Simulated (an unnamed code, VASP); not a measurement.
**One calculation of HfW, two programs**

File INCAR:

```
PREC = Accurate
ENCUT = 520
EDIFF = 1E-6
ISMEAR = 0
SIGMA = 0.1
LREAL = F
LASPH = T
NELM = 100
ALGO = Fast
ISIF = 2
LWAVE = F
LCHARG = F
GGA = PE
NBANDS = 32
```

File KPOINTS:

```
Automatic mesh
0
Gamma
  6 6 6
```

POSCAR

```
HfW
1.0
    1.9480110451     -5.1324191111      0.0000000000
    1.9480110451      5.1324191111      0.0000000000
    0.0000000000      0.0000000000      3.8794608911
Hf W
2 2
Direct
    0.3544000000      0.6456000000      0.7500000000
    0.6456000000      0.3544000000      0.2500000000
    0.0776000000      0.9224000000      0.7500000000
    0.9224000000      0.0776000000      0.2500000000
```

Input for the unnamed code:

```yaml
crystal:
  lattice:
    - [1.9480110451, -5.1324191111, 0.0]
    - [1.9480110451, 5.1324191111, 0.0]
    - [0.0, 0.0, 3.8794608911]
  atoms:
    - { symbol: Hf, position: [0.3544, 0.6456, 0.75] }
    - { symbol: Hf, position: [0.6456, 0.3544, 0.25] }
    - { symbol: W, position: [0.0776, 0.9224, 0.75] }
    - { symbol: W, position: [0.9224, 0.0776, 0.25] }
basis:
  ecutwfc: 420
kpoints:
  mp_grid: { grid: [6, 6, 6] }
hamiltonian:
  xc: pbe
scf:
  occupations: { method: gaussian, width: 0.1 }
  lower_state_search: "off"
output:
  forces: true
  stress: true
  eigenvalues: true
```

Alike in both runs: task single point; functional PBE; k mesh 6 × 6 × 6; occupations gaussian, width 0.1 eV; no spin polarisation.

|  | VASP | unnamed code |
| --- | --- | --- |
| version | VASP 6.6.1 | unnamed code |
| potentials or method | VASP PAW PBE potentials, release 64 (Hf_pv, W_sv) | scalar-relativistic, plane waves, PAW |
| plane-wave cutoff (eV) | 520 | 420 |
| valence electrons in the cell | 48 | 80 |

The unnamed code gave:

| Item | Value |
| --- | --- |
| gap on the k mesh at the Fermi level (eV) | none |
| pressure (GPa) | 8.9 |
| traceless stress, the component that is largest in VASP (GPa) | -4.47 |
| rms of the force components (eV/Å) | 0.295 |

Q: Estimate VASP's values.

A: gap on the k mesh at the Fermi level (eV): none; pressure (GPa): 8.7; traceless stress, the component that is largest in VASP (GPa): -4.72; rms of the force components (eV/Å): 0.295.

Atom by atom the forces differ by 0.027 eV/Å (rms over components). A gap of «none» marks a metal or a gap that the smearing closes. The functional is the same, so the differences come from potentials, cutoffs and numerics. VASP's potentials hold 48 valence electrons a cell and the unnamed code's 80, so a difference there can come from the potentials and not from the codes.

Spin-orbit coupling is off throughout.
